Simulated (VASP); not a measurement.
## AlNi5: relaxation of cell and atoms with PBE

The system is AlNi5.

```
CELL_PARAMETERS angstrom
2.56557 0.00000 0.00000
-1.28278 2.22185 0.00000
0.00000 0.00000 11.98545
ATOMIC_POSITIONS crystal
Al 0.00000 0.00000 0.00000
Ni 0.66667 0.33333 0.66573
Ni 0.33333 0.66667 0.83544
Ni 0.66667 0.33333 0.16456
Ni 0.33333 0.66667 0.33427
Ni 0.00000 0.00000 0.50000
```

```yaml
Program: VASP 6.6.1
Task: relaxation of cell and atoms
Functional: PBE
Potentials_or_basis: VASP PAW PBE potentials, release 64 (Al, Ni)
Cutoff: 600 eV
k_mesh: 18 × 18 × 4
Occupations: gaussian, width 0.1 eV
Spin: collinear spin, ferromagnetic start
Starting_moments: "[0.0, -0.53, -0.53, -0.53, -0.53, -0.53] μB"
Dipole_correction: no
Further_INCAR_settings: ALGO = Normal; EDIFF = 1e-06; IBRION = 2; EDIFFG = -0.01; NSW = 100; ISIF = 3
```

```yaml
Relaxed_volume: 11.41 Å³/atom
Relaxed_cell: a = 2.571 Å, b = 2.571 Å, c = 11.960 Å, α = 90.00°, β = 90.00°, γ = 120.00°
Space_group_after_relaxing_to_0.1_Å: P-3m1 (No. 164)
Energy_gained_by_relaxing: 0.1 meV/atom
Ionic_steps: 8
Pressure_after_relaxing: 0.0 GPa
Largest_force_after_relaxing: 0.004 eV/Å
Net_moment: -2.05 μB per cell
Site_moments: Al +0.00; Ni -0.56, -0.17, -0.66 (each value once) μB
Valence_electrons_inside_the_program's_atomic_spheres: Al 0.88; Ni 9.23, 9.36, 9.24 (each value once)
```

Forces in eV/Å, atoms in the order of the input:
```
Al   0.000  0.000  0.000
Ni   0.000  0.000  0.004
Ni   0.000  0.000  0.004
Ni   0.000  0.000 -0.004
Ni   0.000  0.000 -0.004
Ni   0.000  0.000  0.000
```

The path:
```
step  energy change (eV)  largest force (eV/Å)  pressure (GPa)  volume (Å³)
   1              0.0000                0.0098            0.22        68.32
   2             -0.0007                0.0058            0.08        68.48
   3             -0.0006                0.0042           -0.20        68.55
   4             -0.0007                0.0049           -0.25        68.52
   5             -0.0007                0.0054           -0.19        68.50
   6             -0.0007                0.0031            0.12        68.39
   7             -0.0007                0.0036            0.19        68.44
   8             -0.0007                0.0042            0.00        68.46
```

Final structure:
```
Al Ni
1.0
     2.57094    0.00000    0.00000
    -1.28547    2.22650    0.00000
     0.00000    0.00000   11.96031
Al Ni
1 5
Direct
  0.00000 0.00000 0.00000
  0.66667 0.33333 0.66578
  0.33333 0.66667 0.83550
  0.66667 0.33333 0.16450
  0.33333 0.66667 0.33422
  0.00000 0.00000 0.50000
```

Levels at points of the mesh, in eV from the Fermi level:
Spin up:
```csv
k point,band 23,band 24,band 25,band 26,band 27,band 28
"(0.00, 0.00, 0.00)",-0.85,-0.85,-0.64,-0.64,-0.39,-0.35
"(0.50, 0.00, 0.00)",-0.04,0.08,0.15,0.29,0.51,0.72
"(0.00, 0.00, 0.50)",-0.88,-0.83,-0.83,-0.64,-0.64,-0.36
"(0.50, 0.00, 0.50)",-0.04,0.08,0.15,0.29,0.29,0.81
```
Spin down:
| k point | band 24 | band 25 | band 26 | band 27 | band 28 | band 29 | band 30 | band 31 | band 32 |
| --- | --- | --- | --- | --- | --- | --- | --- | --- | --- |
| (0.00, 0.00, 0.00) | -1.16 | -1.09 | -1.09 | -0.81 | -0.81 | -0.59 | -0.59 | -0.37 | 3.99 |
| (0.50, 0.00, 0.00) | -0.50 | -0.27 | -0.27 | 0.02 | 0.62 | 1.50 | 1.62 | 2.39 | 2.61 |
| (0.00, 0.00, 0.50) | -1.17 | -1.08 | -1.08 | -0.98 | -0.82 | -0.82 | -0.58 | -0.58 | 4.80 |
| (0.50, 0.00, 0.50) | -0.50 | -0.27 | -0.27 | -0.12 | 0.71 | 1.01 | 2.06 | 2.23 | 2.65 |

It took 13 min on 4 MPI ranks on Intel(R) Xeon(R) Platinum 8488C (Sapphire Rapids) (shared host), peak memory 0.61 GiB a rank.
